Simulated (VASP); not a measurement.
# As (R-3m) in VASP: single point with LDA

Aim: the single point of As with LDA.

All numbers are computed with VASP 6.6.1; they aren't measurements. Logs are shortened: lines on timing, memory, paths and dates and some standing lists are left out, and cuts for length are marked.

## Step 1: The cell of the first run

Symmetry: R-3m, No. 166, trigonal system. Conventional cell: a = 3.759 Å, b = 3.759 Å, c = 10.457 Å, α = 90.00°, β = 90.00°, γ = 120.00°. As (site symmetry 3m) has 6 As at 2.52 to 3.10 Å within 3.3 Å.

## Step 2: Single point, LDA

Input file INCAR:

```
  PREC = Accurate
  ENCUT = 510
  EDIFF = 1E-6
  ISMEAR = 0
  SIGMA = 0.15
  LREAL = False
  LASPH = True
  NELM = 120
  ALGO = Normal
  ISIF = 2
  LWAVE = False
  LCHARG = False
  GGA = CA
  NBANDS = 22
  GGA_COMPAT = False
```

Input file KPOINTS:

```
regular mesh
0
Gamma
  15 15 15
```

Input file POSCAR:

```
As
1.0
    1.8797494575      1.0852738553      3.4857700000
   -1.8797494575      1.0852738553      3.4857700000
    0.0000000000     -2.1705477106      3.4857700000
As
2
Direct
    0.2275400000      0.2275400000      0.2275400000
    0.7724600000      0.7724600000      0.7724600000
```

Potentials or basis: VASP PAW LDA potentials, release 64 (As_d).

Run with:

```
cat potpaw_LDA.64/As_d/POTCAR > POTCAR
mpirun -np 1 vasp_std > vasp.out
```

OUTCAR:

```text
PREC = Accurate
   ENCUT = 510
   EDIFF = 1E-6
   ISMEAR = 0
   LREAL = False
   LASPH = True
   NELM = 120
   ISIF = 2
   GGA = CA

 ion  position               nearest neighbor table
   1  0.228  0.228  0.228-   2 2.52   2 2.52   2 2.52
   2  0.772  0.772  0.772-   1 2.52   1 2.52   1 2.52

  LATTYP: Found a trigonal (rhomboedric) cell.
 ALAT       =     4.1063207202
 COS(alpha) =     0.5808936906

  Lattice vectors:

 A1 = (   1.8797494575,   1.0852738553,   3.4857700000)
 A2 = (  -1.8797494575,   1.0852738553,   3.4857700000)
 A3 = (   0.0000000000,  -2.1705477106,   3.4857700000)

Analysis of symmetry for initial positions (statically):
=====================================================================
 Subroutine PRICEL returns:
 Original cell was already a primitive cell.

 Routine SETGRP: Setting up the symmetry group for a
 trigonal (rhombohedral) supercell.

 Subroutine GETGRP returns: Found 12 space group operations
 (whereof 12 operations were pure point group operations)
 out of a pool of 12 trial point group operations.

The static configuration has the point symmetry D_3d.

Analysis of symmetry for dynamics (positions and initial velocities):
=====================================================================
 Subroutine PRICEL returns:
 Original cell was already a primitive cell.

 Routine SETGRP: Setting up the symmetry group for a
 trigonal (rhombohedral) supercell.

 Subroutine GETGRP returns: Found 12 space group operations
 (whereof 12 operations were pure point group operations)
 out of a pool of 12 trial point group operations.

The dynamic configuration has the point symmetry D_3d.

 Subroutine INISYM returns: Found 12 space group operations
 (whereof 12 operations are pure point group operations),
 and found     1 'primitive' translations

----------------------------------------------------------------------------------------

                                     Primitive cell

  volume of cell :      42.6667

  direct lattice vectors                    reciprocal lattice vectors
     1.879749457  1.085273855  3.485770000     0.265992895  0.153571070  0.095626887
    -1.879749457  1.085273855  3.485770000    -0.265992895  0.153571070  0.095626887
     0.000000000 -2.170547711  3.485770000     0.000000000 -0.307142139  0.095626887

  length of vectors
     4.106320720  4.106320720  4.106320720     0.321684310  0.321684310  0.321684310

[... 71 lines left out ...]
   PREC   = accura    normal or accurate (medium, high low for compatibility)
   ISTART =      0    job   : 0-new  1-cont  2-samecut
   ICHARG =      2    charge: 1-file 2-atom 10-const
   ISPIN  =      1    spin polarized calculation?
   LNONCOLLINEAR =      F non collinear calculations
   LSORBIT =      F    spin-orbit coupling
   LASPH  =      T    aspherical Exc in radial PAW
   ENCUT  =  510.0 eV  37.48 Ry    6.12 a.u.   7.56  7.56  7.56*2*pi/ulx,y,z
   NELM   =    120;   NELMIN=  2; NELMDL= -5     # of ELM steps
   EDIFF  = 0.1E-05   stopping-criterion for ELM
   LREAL  =      F    real-space projection
   EDIFFG = 0.1E-04   stopping-criterion for IOM
   NSW    =      0    number of steps for IOM
   IBRION =     -1    ionic relax: 0-MD 1-quasi-New 2-CG
   NFREE  =      0    steps in history (QN), initial steepest desc. (CG)
   ISIF   =      2    stress and relaxation
   ISYM   =      2    0-nonsym 1-usesym 2-fastsym
   POTIM  = 0.5000    time-step for ionic-motion
   TEBEG  =    0.0;   TEEND  =   0.0 temperature during run
   PSTRESS=    0.0 pullay stress
   NELECT =      30.0000    total number of electrons
   NUPDOWN=      -1.0000    fix difference up-down
   EMIN   =  10.00;   EMAX   =-10.00  energy-range for DOS
   EFERMI =   0.00;   METHOD = LEGACY
   ISMEAR =     0;   SIGMA  =   0.15  broadening in eV -4-tet -1-fermi 0-gaus
   EFERMI_NEDOS =   21; number of points for ismear=-14 and -15
   IALGO  =     38    algorithm
   IMIX   =      4    mixing-type and parameters
     AMIX     =   0.40;   BMIX     =  1.00
     AMIX_MAG =   1.60;   BMIX_MAG =  1.00
  volume/ion in A,a.u.               =      21.33       143.96
  Fermi-wavevector in a.u.,A,eV,Ry     =   1.455746  2.750960 28.833402  2.119195
  Thomas-Fermi vector in A             =   2.572744
   LORBIT       =      0    0 simple, 1 ext, 2 COOP (PROOUT), +10 PAW based schemes
   GGA     = CA    functional components
   LHFCALC =     F    Hartree Fock is set to
   AEXX    =    0.0000 exact exchange contribution
   IVDW    =     0    specifies the selected vdW correction
   LEPSILON=     F    determine dielectric tensor
   LRPA    =     F    only Hartree local field effects (RPA)
 non-spin polarized calculation
 Gauss-broadening in eV      SIGMA  =   0.15
  energy-cutoff  :      510.00
  volume of cell :       42.67
 maximum number of plane-waves:      1129
   NGX = 15   NGY = 15   NGZ = 15

 number of electron      29.9999999 magnetization

 Free energy of the ion-electron system (eV)
  ---------------------------------------------------
  ext. energy  EPLUGINS =         0.00000000
  ---------------------------------------------------
  free energy    TOTEN  =       -10.76451314 eV

  energy without entropy =      -10.76234941  energy(sigma->0) =      -10.76343128

 E-fermi :   3.8619     XC(G=0): -11.0386

 val. band max:        3.8452113801   @ k =   0.4000   0.0667   0.0667
 cond. band min:       3.9494439266   @ k =   0.4000   0.2667   0.2667
 fundamental gap:      0.1042325465
 Fermi energy:         3.8619284496

 k-point     1 :       0.0000    0.0000    0.0000
  band No.  band energies     occupation
      1     -32.5796      2.00000
      2     -32.5796      2.00000
      3     -32.5333      2.00000
      4     -32.5333      2.00000
      5     -32.5031      2.00000
      6     -32.4649      2.00000
[... 589 lines left out ...]
     21      11.8462      0.00000
     22      13.4262      0.00000

 [... further k-points ...]
[... 5 lines left out ...]
  --------------------------------------------------------------------------------------
  -------------------------------------------------------------------------------------
  Total       -0.2496649     -0.2496649     -0.5004340      0.0000000     -0.0000000      0.0000000
  in kB       -9.3751612     -9.3751612    -18.7917866      0.0000000     -0.0000000      0.0000000
  external PRESSURE =     -12.5140363 kB  Pullay stress =       0.0000000 kB

 VOLUME and BASIS-vectors are now :
 -----------------------------------------------------------------------------
  energy-cutoff  :      510.00
  volume of cell :       42.67
      direct lattice vectors                 reciprocal lattice vectors
     1.879749457  1.085273855  3.485770000     0.265992895  0.153571070  0.095626887
    -1.879749457  1.085273855  3.485770000    -0.265992895  0.153571070  0.095626887
     0.000000000 -2.170547711  3.485770000     0.000000000 -0.307142139  0.095626887

 POSITION                                       TOTAL-FORCE (eV/Angst)
 -----------------------------------------------------------------------------------
      0.00000      0.00000      2.37946         0.000000      0.000000      0.100679
      0.00000      0.00000      8.07785         0.000000      0.000000     -0.100679
 -----------------------------------------------------------------------------------
    total drift:                               -0.000000      0.000000     -0.000000

  FREE ENERGIE OF THE ION-ELECTRON SYSTEM (eV)
  ---------------------------------------------------
  free  energy   TOTEN  =       -10.7645131380 eV

  energy  without entropy=      -10.7623494125  energy(sigma->0) =      -10.76343128
```

stdout:

```text
POSCAR found type information on POSCAR As
 POSCAR found :  1 types and       2 ions
 scaLAPACK will be used
 LDA part: xc-table for (Slater(with rela. corr.)+CA(PZ))
 , standard interpolation
 POSCAR, INCAR and KPOINTS ok, starting setup
 FFT: planning ... GRIDC
 FFT: planning ... GRID_SOFT
 FFT: planning ... GRID
 WAVECAR not read
 entering main loop
```

It took 2.4 min on 1 thread of Intel Xeon Platinum 8488C (Sapphire Rapids), shared host; peak memory 0.33 GiB.

Results:

```yaml
Free_energy: -10.7645 eV
Pressure: -1.3 GPa
Largest_force: 0.101 eV/Å
Band_gap_on_the_k_mesh: zero (bands 15 and 16 overlap by 0.32 eV)
```

Forces in eV/Å, atoms in the order of the input:
```
As   0.000  0.000  0.101
As   0.000  0.000 -0.101
```

The gap in the log of VASP goes by the Fermi energy; the results here count the filled bands.